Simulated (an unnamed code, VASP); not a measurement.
# BN: VASP beside the unnamed code

```xyz
4
Lattice="2.4847 0.0000 0.0000 -1.2424 2.1518 0.0000 0.0000 0.0000 5.8893" Properties=species:S:1:pos:R:3 pbc="T T T"
B     0.0000    1.4346    1.4723
B     1.2424    0.7173    4.4170
N     0.0000    1.4346    4.4170
N     1.2424    0.7173    1.4723
```

Alike in both runs: task single point; functional LDA; k mesh 12 × 12 × 4; occupations gaussian, width 0.05 eV; no spin polarisation.

|  | VASP | unnamed code |
| --- | --- | --- |
| version | VASP 6.6.1 | unnamed code |
| potentials or method | VASP PAW LDA potentials, release 64 (B, N), cutoff 520 eV | scalar-relativistic, plane waves, PAW |
| valence electrons in the cell | 16 | 16 |

```csv
,VASP,unnamed code,unnamed code less VASP
gap on the k mesh at the Fermi level (eV),3.91,3.93,+0.011
least direct gap on the mesh (eV),4.19,4.20,+0.011
pressure (GPa),3.9,3.2,-0.69
"traceless stress, the component that is largest in VASP (GPa)",0.85,1.73,+0.882
```

LDA's correlation is that of Perdew and Zunger in VASP and of Perdew and Wang (1992) in the unnamed code.

Run times:

|  | VASP | unnamed code |
| --- | --- | --- |
| wall time | not given | 1.4 s |
| run on | 1 core | 1 thread |
| processor | Intel Xeon 6975P-C (Granite Rapids) | Intel Xeon 6975P-C (Granite Rapids) |
| launch command | `mpirun -np 1 vasp_std > vasp.out` | `dft run input.yaml --threads 1 --pin off --max-ram 2048MiB --backend cpu --events-out ev --progress --plain --runs-dir out` |

Each run was timed once on a host shared with other jobs, which can slow it. A run may also have computed things that aren't shown. The unnamed code was a development build. These times show the scale of the cost.
